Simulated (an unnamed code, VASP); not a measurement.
# Cd3Te2 in VASP and in the unnamed code

```
Cd Te
1.0
     2.19259    1.26589    8.74877
    -2.19259    1.26589    8.74877
     0.00000   -2.53178    8.74877
Cd Te
3 2
Direct
  0.79750 0.79750 0.79750
  0.20250 0.20250 0.20250
  0.00000 0.00000 0.00000
  0.40030 0.40030 0.40030
  0.59970 0.59970 0.59970
```

Alike in both runs: functional PBE; k mesh 4 × 4 × 4; occupations gaussian, width 0.2 eV; no spin polarisation.

The unnamed code relaxed the structure, and its values are those at the end. VASP's run is a single point on that final structure, the one shown.

|  | VASP | unnamed code |
| --- | --- | --- |
| version | VASP 6.6.1 | unnamed code |
| potentials or method | VASP PAW PBE potentials, release 64 (Cd, Te) | scalar-relativistic, plane waves, PAW |
| plane-wave cutoff (eV) | 520 | 420 |
| valence electrons in the cell | 48 | 92 |

The unnamed code gave:

- gap on the k mesh at the Fermi level (eV): none
- pressure (GPa): -0.3
- rms of the force components (eV/Å): 0.022

Problem. Which values does VASP return?

Solution. gap on the k mesh at the Fermi level (eV): none; pressure (GPa): -0.2; rms of the force components (eV/Å): 0.022.

A gap of «none» marks a metal or a gap that the smearing closes. With one functional, cell and mesh, what is left measures potentials, basis and numerics. VASP's potentials hold 48 valence electrons a cell and the unnamed code's 92, so a difference there can come from the potentials and not from the codes.

The k mesh is coarse, so the values compare programs but aren't converged. Neither program's run includes spin-orbit coupling.

Time and hardware:

|  | VASP | unnamed code |
| --- | --- | --- |
| wall time | not given | 26 s |
| run on | 1 core | 1 thread |
| processor | Intel Xeon 8259CL | Arm Neoverse V2 |
| launch command | `mpirun -np 1 vasp_std > vasp.out` | `dft run input.yaml --threads 1 --pin off --max-ram 2560MiB --backend cpu --events-out ev --progress --plain --runs-dir out` |

Each run was timed once on a host shared with other jobs, which can slow it. The unnamed code's time covers its whole relaxation, of 4 steps. The unnamed code was a development build.
